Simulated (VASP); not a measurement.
MnS, 2 atoms in the cell. Symmetry: F-43m, No. 216, cubic system. The conventional cell has a = 5.423 Å, b = 5.423 Å, c = 5.423 Å, α = 90.00°, β = 90.00°, γ = 90.00°. Mn (site symmetry -43m) has 4 S at 2.35 Å within 3.1 Å. S (site symmetry -43m) has 4 Mn at 2.35 Å within 3.1 Å. 

| Quantity | Value |
| --- | --- |
| Program | VASP 6.6.1 |
| Task | single point |
| Functional | PBEsol |
| Potentials or basis | VASP PAW PBE potentials, release 64 (Mn_pv, S) |
| Cutoff | 500 eV |
| k mesh | 8 × 8 × 8 |
| Occupations | methfessel-paxton, width 0.0475 eV |
| Spin | collinear spin, ferromagnetic start |
| Starting moments | [4.0, 0.0] μB |
| Hubbard terms | Mn d U = 3.0 eV |
| Dipole correction | no |
| Further INCAR settings | ALGO = Normal; EDIFF = 1e-06; NBANDS = 20 |

Potentials or basis: VASP PAW PBE potentials, release 64 (Mn_pv, S).

Command:

```sh
$ cat potpaw_PBE.64/Mn_pv/POTCAR potpaw_PBE.64/S/POTCAR > POTCAR
$ mpirun -np 1 vasp_std > vasp.out
```

Hardware: 1 thread of Intel(R) Xeon(R) Processor (Emerald Rapids), on a shared host.

**Question.** How long does it take, and how much memory?

**Answer.** Wall time 47 s on 1 thread of Intel(R) Xeon(R) Processor (Emerald Rapids), on a shared host, peak memory 0.19 GiB. Counts: scf iterations 15, k points 29.
